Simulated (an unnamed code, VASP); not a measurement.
**Two plane-wave programs on B4Sb3P**

```
P B Sb
1.0
     3.58256    0.00000    0.00000
     0.00000    3.58256    0.00000
     0.00000    0.00000   10.18727
P B Sb
1 4 3
Direct
  0.00000 0.00000 0.00000
  0.00000 0.50000 0.89609
  0.50000 0.00000 0.63131
  0.00000 0.50000 0.36869
  0.50000 0.00000 0.10391
  0.50000 0.50000 0.76238
  0.00000 0.00000 0.50000
  0.50000 0.50000 0.23762
```

Alike in both runs: task single point; functional PBE; k mesh 8 × 8 × 4; occupations fermi-dirac, width 0.02 eV; no spin polarisation.

|  | VASP | unnamed code |
| --- | --- | --- |
| version | VASP 6.6.1 | unnamed code |
| potentials or method | VASP PAW PBE potentials, release 64 (P, B, Sb) | plane waves, PAW |
| plane-wave cutoff (eV) | 500 | 420 |
| valence electrons in the cell | 32 | 62 |

The unnamed code gave:

* pressure (GPa): 1.3
* rms of the force components (eV/Å): 0.029

Q: What did VASP give for the same quantities?

A: Pressure (GPa): 1.8; rms of the force components (eV/Å): 0.048.

VASP's potentials hold 32 valence electrons a cell and the unnamed code's 62, so a difference there can come from the potentials and not from the codes.

Neither program's run includes spin-orbit coupling.

Time and hardware:

- unnamed code: 19 s of wall time on 4 threads of an Intel Xeon at 2.5 GHz (Skylake/Cascade Lake), started by `dft run input.yaml --threads 4 --pin off --max-ram 6451MiB --backend cpu --events-out ev --progress --plain --runs-dir out`.

Each run was timed once on a host shared with other jobs, which can slow it. A time includes anything else that the run computed. The unnamed code was a development build.
